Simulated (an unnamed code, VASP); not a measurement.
One calculation of ZrH, two programs

File INCAR:

```
SYSTEM = ZrH
PREC = Accurate ; ENCUT = 500
EDIFF = 1E-6 ; ISMEAR = -1
SIGMA = 0.02 ; LREAL = .False.
LASPH = .True. ; NELM = 120
ALGO = Normal ; ISIF = 2
LWAVE = .False. ; LCHARG = .False.
GGA = PS ; NBANDS = 21
GGA_COMPAT = .False.
```

The input KPOINTS:

```
regular mesh
0
Gamma
  9 9 6
  0 0 0
```

Contents of POSCAR:

```
ZrH
1.0
    3.2103637815      0.0000000000      0.0000000000
    0.0000000000      3.2103637815      0.0000000000
    0.0000000000      0.0000000000      4.9480000000
Zr H
2 2
Direct
    0.0000000000      0.5000000000      0.0000000000
    0.5000000000      0.0000000000      0.5000000000
    0.0000000000      0.0000000000      0.7500000000
    0.0000000000      0.0000000000      0.2500000000
```

Input for the unnamed code:

```yaml
crystal:
  lattice:
    - [3.2103637815, 0.0, 0.0]
    - [0.0, 3.2103637815, 0.0]
    - [0.0, 0.0, 4.948]
  atoms:
    - { symbol: Zr, position: [0.0, 0.5, 0.0] }
    - { symbol: Zr, position: [0.5, 0.0, 0.5] }
    - { symbol: H, position: [0.0, 0.0, 0.75] }
    - { symbol: H, position: [0.0, 0.0, 0.25] }
kpoints:
  mp_grid: { grid: [9, 9, 6] }
  band_path:
    path:
      - [0.0, 0.0, 0.0]
      - [0.0, 0.5, 0.0]
      - [0.5, 0.5, 0.0]
      - [0.0, 0.0, 0.0]
      - [0.0, 0.0, 0.5]
      - [0.0, 0.5, 0.5]
      - [0.5, 0.5, 0.5]
      - [0.0, 0.0, 0.5]
      - [0.0, 0.5, 0.0]
    npoints: 5
scf:
  occupations: { method: fermi_dirac, width: 0.02 }
hamiltonian:
  xc: pbesol
  pseudopotentials: { kind: all_electron, lapw: { basis_error: 0.0005 } }
output:
  forces: true
  stress: true
  eigenvalues: true
```

Change from the starting cell: equal xx and yy strain of -1 %.

Alike in both runs: task single point; functional PBEsol; k mesh 9 × 9 × 6; occupations fermi-dirac, width 0.02 eV; no spin polarisation.

```csv
,VASP,unnamed code
version,VASP 6.6.1,unnamed code
potentials or method,"VASP PAW PBE potentials, release 64 (Zr_sv, H), cutoff 500 eV","all-electron LAPW, scalar-relativistic"
```

```tsv
	VASP	unnamed code	unnamed code less VASP
pressure (GPa)	-0.3	-0.3	-0.02
traceless stress, the component that is largest in VASP (GPa)	0.85	0.85	+0.002
```

VASP's potentials were made for PBE, not for PBEsol. The unnamed code ran all-electron here, and VASP with PAW potentials.

Cost of the runs:

|  | unnamed code | VASP |
| --- | --- | --- |
| wall time | 19 s | not given |
| run on | 1 thread | 1 core |
| processor | Intel Xeon 6975P-C (Granite Rapids) | Intel Xeon 8259CL |
| launch command | `dft run input.yaml --threads 1 --pin off --max-ram 4096MiB --backend cpu --events-out ev --progress --plain --runs-dir out` | `mpirun -np 1 vasp_std > vasp.out` |

Each time is that of a single run on a host shared with other jobs, which can slow it. A run may also have computed things that aren't shown. The unnamed code was a development build.
